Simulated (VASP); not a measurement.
The system is CdS.

```
Cd S
1.0
     3.84104    0.00000    0.00000
    -1.92052    3.32644    0.00000
     0.00000    0.00000    6.44527
Cd S
2 2
Direct
  0.00000 0.00000 0.00000
  0.00000 0.00000 0.50000
  0.33333 0.66667 0.25000
  0.66667 0.33333 0.75000
```

Base run:

- Program: VASP 6.6.1
- Functional: PBE
- Potentials or basis: VASP PAW PBE potentials, release 64 (Cd, S)
- Cutoff: 500 eV
- k mesh: 6 × 6 × 4, shifted
- Occupations: gaussian, width 0.01 eV
- Spin: no spin polarisation

Its results: band gap on the k mesh 1.07 eV; pressure 2.2 GPa.

**Question.** After a change of settings the same cell gave: band gap on the k mesh 0.64 eV; pressure 1.9 GPa. Which change was it?
A. k mesh from 6 × 6 × 4, shifted to 3 × 3 × 3, through Γ
B. k mesh from 6 × 6 × 4, shifted to 6 × 6 × 4, through Γ; dispersion from none to D3(BJ)
C. functional from PBE to PBEsol; k mesh from 6 × 6 × 4, shifted to 6 × 6 × 4, through Γ
D. k mesh from 6 × 6 × 4, shifted to 8 × 8 × 1, through Γ

**Answer.** D.

Caveats: some runs use coarse meshes; a shifted mesh leaves out Γ, where band edges can lie (at least some runs); semilocal functionals underestimate gaps, and a narrow one can read as zero (at least some runs).

Wall-clock times with 4 atoms in the input: PBE single point (6 runs), 12 to 31 s each; PBE+D3(BJ) single point, 30 s; PBEsol single point, 30 s. They ran on one MPI rank of Intel Xeon Platinum 8259CL (Skylake/Cascade Lake). Launch command: `mpirun -np 1 vasp_std > vasp.out`. This isn't a like-for-like benchmark. The hosts were shared with other jobs.
